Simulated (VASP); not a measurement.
# InP (Fm-3m) in VASP: a series of runs

InP is run at these levels: PBE; tasks: single point, relaxation of cell and atoms.

Program: VASP 6.6.1. These are calculated values, not measurements. Logs are shortened: lines on timing, memory, paths and dates and some standing lists are left out, and cuts for length are marked.

## 1. The cell of the first run

Symmetry: Fm-3m, No. 225, cubic system. The conventional cell has a = 5.544 Å, b = 5.544 Å, c = 5.544 Å, α = 90.00°, β = 90.00°, γ = 90.00°. In (site symmetry m-3m) has 6 P at 2.77 Å within 3.7 Å. P (site symmetry m-3m) has 6 In at 2.77 Å within 3.7 Å.

## 2. Single point, PBE

The input, INCAR:

```
ALGO     = Normal         # electronic algorithm
EDIFF    = 1E-7           # SCF threshold, eV
ENCUT    = 520            # plane-wave cutoff, eV
GGA      = PE             # functional
ISIF     = 2              # what is computed and relaxed
ISMEAR   = -1             # smearing method
LASPH    = T              # aspherical terms in the spheres
LCHARG   = F              # write CHGCAR
LREAL    = F              # projectors in reciprocal space
LWAVE    = F              # write WAVECAR
NBANDS   = 16             # bands
NELM     = 100            # most SCF steps
PREC     = Accurate       # precision mode
SIGMA    = 0.15           # smearing width, eV
```

The input, KPOINTS:

```
k-points
0
Gamma
  14 14 14
```

The input, POSCAR:

```
InP
1.0
    0.0000000000      2.7719816211      2.7719816211
    2.7719816211      0.0000000000      2.7719816211
    2.7719816211      2.7719816211      0.0000000000
In P
1 1
Direct
    0.0000000000      0.0000000000      0.0000000000
    0.5000000000      0.5000000000      0.5000000000
```

Potentials or basis: VASP PAW PBE potentials, release 64 (In_d, P).

Started as:

```bash
$ cat potpaw_PBE.64/In_d/POTCAR potpaw_PBE.64/P/POTCAR > POTCAR
$ mpirun -np 1 vasp_std > vasp.out
```

OUTCAR:

```text
EDIFF = 1E-7
   ENCUT = 520
   GGA = PE
   ISIF = 2
   ISMEAR = -1
   LASPH = T
   LREAL = F
   NELM = 100
   PREC = Accurate

 ion  position               nearest neighbor table
   1  0.000  0.000  0.000-   2 2.77   2 2.77   2 2.77   2 2.77   2 2.77   2 2.77
   2  0.500  0.500  0.500-   1 2.77   1 2.77   1 2.77   1 2.77   1 2.77   1 2.77

  LATTYP: Found a face centered cubic cell.
 ALAT       =     5.5439632422

  Lattice vectors:

 A1 = (   0.0000000000,   2.7719816211,   2.7719816211)
 A2 = (   2.7719816211,   0.0000000000,   2.7719816211)
 A3 = (   2.7719816211,   2.7719816211,   0.0000000000)

Analysis of symmetry for initial positions (statically):
=====================================================================
 Subroutine PRICEL returns:
 Original cell was already a primitive cell.

 Routine SETGRP: Setting up the symmetry group for a
 face centered cubic supercell.

 Subroutine GETGRP returns: Found 48 space group operations
 (whereof 48 operations were pure point group operations)
 out of a pool of 48 trial point group operations.

The static configuration has the point symmetry O_h .

Analysis of symmetry for dynamics (positions and initial velocities):
=====================================================================
 Subroutine PRICEL returns:
 Original cell was already a primitive cell.

 Routine SETGRP: Setting up the symmetry group for a
 face centered cubic supercell.

 Subroutine GETGRP returns: Found 48 space group operations
 (whereof 48 operations were pure point group operations)
 out of a pool of 48 trial point group operations.

The dynamic configuration has the point symmetry O_h .

 Subroutine INISYM returns: Found 48 space group operations
 (whereof 48 operations are pure point group operations),
 and found     1 'primitive' translations

----------------------------------------------------------------------------------------

                                     Primitive cell

  volume of cell :      42.5992

  direct lattice vectors                    reciprocal lattice vectors
     0.000000000  2.771981621  2.771981621    -0.180376376  0.180376376  0.180376376
     2.771981621  0.000000000  2.771981621     0.180376376 -0.180376376  0.180376376
     2.771981621  2.771981621  0.000000000     0.180376376  0.180376376 -0.180376376

[... 79 lines left out ...]
   LSORBIT =      F    spin-orbit coupling
   LASPH  =      T    aspherical Exc in radial PAW
   ENCUT  =  520.0 eV  38.22 Ry    6.18 a.u.   7.29  7.29  7.29*2*pi/ulx,y,z
   NELM   =    100;   NELMIN=  2; NELMDL= -5     # of ELM steps
   EDIFF  = 0.1E-06   stopping-criterion for ELM
   LREAL  =      F    real-space projection
   EDIFFG = 0.1E-05   stopping-criterion for IOM
   NSW    =      0    number of steps for IOM
   IBRION =     -1    ionic relax: 0-MD 1-quasi-New 2-CG
   NFREE  =      0    steps in history (QN), initial steepest desc. (CG)
   ISIF   =      2    stress and relaxation
   ISYM   =      2    0-nonsym 1-usesym 2-fastsym
   POTIM  = 0.5000    time-step for ionic-motion
   TEBEG  =    0.0;   TEEND  =   0.0 temperature during run
   PSTRESS=    0.0 pullay stress
   NELECT =      18.0000    total number of electrons
   NUPDOWN=      -1.0000    fix difference up-down
   EMIN   =  10.00;   EMAX   =-10.00  energy-range for DOS
   EFERMI =   0.00;   METHOD = LEGACY
   ISMEAR =    -1;   SIGMA  =   0.15  broadening in eV -4-tet -1-fermi 0-gaus
   EFERMI_NEDOS =   21; number of points for ismear=-14 and -15
   IALGO  =     38    algorithm
   IMIX   =      4    mixing-type and parameters
     AMIX     =   0.40;   BMIX     =  1.00
     AMIX_MAG =   1.60;   BMIX_MAG =  1.00
  volume/ion in A,a.u.               =      21.30       143.74
  Fermi-wavevector in a.u.,A,eV,Ry     =   1.228472  2.321476 20.533149  1.509144
  Thomas-Fermi vector in A             =   2.363396
   LORBIT       =      0    0 simple, 1 ext, 2 COOP (PROOUT), +10 PAW based schemes
   GGA     = PE    functional components
   LHFCALC =     F    Hartree Fock is set to
   AEXX    =    0.0000 exact exchange contribution
   IVDW    =     0    specifies the selected vdW correction
   LEPSILON=     F    determine dielectric tensor
   LRPA    =     F    only Hartree local field effects (RPA)
 non-spin polarized calculation
  energy-cutoff  :      520.00
  volume of cell :       42.60
 maximum number of plane-waves:      1164
 NGX is ok and might be reduce to    30

 number of electron      18.0000009 magnetization

 Free energy of the ion-electron system (eV)
  ---------------------------------------------------
  ext. energy  EPLUGINS =         0.00000000
  ---------------------------------------------------
  free energy    TOTEN  =        -7.95436302 eV

  energy without entropy =       -7.88348210  energy(sigma->0) =       -7.91892256

 E-fermi :   7.0254     XC(G=0): -10.3804

 val. band max:        7.0206335606   @ k =  -0.1429   0.0714   0.0000
 cond. band min:       7.0820532040   @ k =  -0.4286   0.0714   0.0000
 fundamental gap:      0.0614196434
 Fermi energy:         7.0253524857

 k-point     1 :       0.0000    0.0000    0.0000
  band No.  band energies     occupation
      1      -7.2093      2.00000
      2      -7.2093      2.00000
      3      -7.1897      2.00000
      4      -7.1897      2.00000
      5      -7.1897      2.00000
      6      -4.9909      2.00000
[... 433 lines left out ...]
      3      -7.2020      2.00000
      4      -7.1508      2.00000
      5      -7.1374      2.00000
      6      -4.0571      2.00000
[... 8 lines left out ...]
     15      17.0982      0.00000
     16      17.2554      0.00000

 [... further k-points ...]

------------------------ aborting loop because EDIFF is reached ----------------------------------------

  FORCE on cell =-STRESS in cart. coord.  units (eV):
  Direction    XX          YY          ZZ          XY          YZ          ZX
  --------------------------------------------------------------------------------------
  -------------------------------------------------------------------------------------
  Total       -0.0077426     -0.0077426     -0.0077426      0.0000000      0.0000000     -0.0000000
  in kB       -0.2912041     -0.2912041     -0.2912041      0.0000000      0.0000000     -0.0000000
  external PRESSURE =      -0.2912041 kB  Pullay stress =       0.0000000 kB

 VOLUME and BASIS-vectors are now :
 -----------------------------------------------------------------------------
  energy-cutoff  :      520.00
  volume of cell :       42.60
      direct lattice vectors                 reciprocal lattice vectors
     0.000000000  2.771981621  2.771981621    -0.180376376  0.180376376  0.180376376
     2.771981621  0.000000000  2.771981621     0.180376376 -0.180376376  0.180376376
     2.771981621  2.771981621  0.000000000     0.180376376  0.180376376 -0.180376376

 POSITION                                       TOTAL-FORCE (eV/Angst)
 -----------------------------------------------------------------------------------
      0.00000      0.00000      0.00000         0.000000      0.000000      0.000000
      2.77198      2.77198      2.77198         0.000000      0.000000      0.000000
 -----------------------------------------------------------------------------------
    total drift:                               -0.000000      0.000000      0.000000

  FREE ENERGIE OF THE ION-ELECTRON SYSTEM (eV)
  ---------------------------------------------------
  free  energy   TOTEN  =        -7.9543630243 eV

  energy  without entropy=       -7.8834821004  energy(sigma->0) =       -7.91892256
```

OSZICAR:

```text
N       E                     dE             d eps       ncg     rms          rms(c)
DAV:   1     0.107816364913E+03    0.10782E+03   -0.85005E+03  3384   0.132E+03
DAV:   2    -0.164713214807E+01   -0.10946E+03   -0.10500E+03  3752   0.307E+02
DAV:   3    -0.809949570273E+01   -0.64524E+01   -0.63713E+01  4440   0.705E+01
DAV:   4    -0.825035390083E+01   -0.15086E+00   -0.15081E+00  4136   0.111E+01
DAV:   5    -0.825694744541E+01   -0.65935E-02   -0.65933E-02  4880   0.208E+00    0.472E+00
DAV:   6    -0.796395105713E+01    0.29300E+00   -0.52005E-01  5024   0.119E+01    0.271E+00
DAV:   7    -0.795447885563E+01    0.94722E-02   -0.78570E-02  4848   0.232E+00    0.116E+00
DAV:   8    -0.795425591719E+01    0.22294E-03   -0.63550E-03  4232   0.100E+00    0.132E-01
DAV:   9    -0.795433246202E+01   -0.76545E-04   -0.44827E-04  5048   0.338E-01    0.786E-02
DAV:  10    -0.795435062503E+01   -0.18163E-04   -0.39402E-05  4304   0.529E-02    0.394E-02
DAV:  11    -0.795436231985E+01   -0.11695E-04   -0.12210E-05  4312   0.262E-02    0.729E-03
DAV:  12    -0.795436312488E+01   -0.80503E-06   -0.17402E-06  4240   0.198E-02    0.618E-03
DAV:  13    -0.795436298326E+01    0.14163E-06   -0.13366E-07  3400   0.382E-03    0.247E-03
DAV:  14    -0.795436302431E+01   -0.41054E-07   -0.24376E-08  2208   0.155E-03
   1 F= -.79543630E+01 E0= -.79189226E+01  d E =-.708809E-01
```

stdout:

```text
POSCAR found type information on POSCAR InP
 POSCAR found :  2 types and       2 ions
 scaLAPACK will be used
 LDA part: xc-table for (Slater+PW92), standard interpolation
 POSCAR, INCAR and KPOINTS ok, starting setup
 FFT: planning ... GRIDC
 FFT: planning ... GRID_SOFT
 FFT: planning ... GRID
 WAVECAR not read
 entering main loop
```

Wall time 36 s (1 thread of Intel Xeon 6975P-C (Granite Rapids), shared host); peak memory 0.21 GiB.

Results:

* Free energy: -7.9544 eV
* Pressure: 0.0 GPa
* Band gap on the k mesh: zero (bands 9 and 10 overlap by 2.62 eV)

Caveat: spin-orbit coupling is left out, which moves the levels of the heavy elements.

(Part 1 of 2 ends here.)

The gap in the log of VASP goes by the Fermi energy; the results here count the filled bands.